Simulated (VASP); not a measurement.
A run of VASP 6.6.1:

The input INCAR:

```
SYSTEM = SiO2
PREC     = Accurate       ! precision mode
ENCUT    = 600            ! plane-wave cutoff, eV
EDIFF    = 1E-6           ! SCF threshold, eV
ISMEAR   = 0              ! smearing method
SIGMA    = 0.05           ! smearing width, eV
LREAL    = .FALSE.        ! projectors in reciprocal space
LASPH    = .TRUE.         ! aspherical terms in the spheres
NELM     = 120            ! most SCF steps
ALGO     = Normal         ! electronic algorithm
ISIF     = 2              ! what is computed and relaxed
LWAVE    = .FALSE.        ! write WAVECAR
LCHARG   = .FALSE.        ! write CHGCAR
GGA      = PE             ! functional
NBANDS   = 34             ! bands
GGA_COMPAT= .FALSE.
```

KPOINTS

```
regular mesh
0
G
  6 6 4
  0 0 0
```

The input POSCAR:

```
SiO2
1.0
    4.5633003990     -2.6345004566      0.0000978116
    4.5633003990      2.6345004566      0.0000978116
    0.0001272535      0.0000000000      5.6450291800
Si O
3 6
Direct
    0.4761249469      0.0001220480      0.1666680772
    0.5236816441      0.4763183559      0.5000000000
    0.9998779520      0.5238750531      0.8333319228
    0.2561718722      0.5856621008      0.7058179218
    0.8417709284      0.4144760986      0.6275210758
    0.5855239014      0.1582290716      0.3724789242
    0.1579912293      0.2564303736      0.0392106703
    0.4143378992      0.7438281278      0.2941820782
    0.7435696264      0.8420087707      0.9607893297
```

Potentials or basis: VASP PAW PBE potentials, release 64 (Si, O).

The run is started by

```bash
$ cat potpaw_PBE.64/Si/POTCAR potpaw_PBE.64/O/POTCAR > POTCAR
$ mpirun -np 1 vasp_std > vasp.out
```

Hardware: 1 thread of Oxide Virtual Turin-like Processor, with other jobs on the host.

Question: How long does it take, and how much memory?

Answer: It took 7 min on 1 thread of Oxide Virtual Turin-like Processor (shared host), peak memory 0.35 GiB. Counts: scf iterations 14, k points 47.
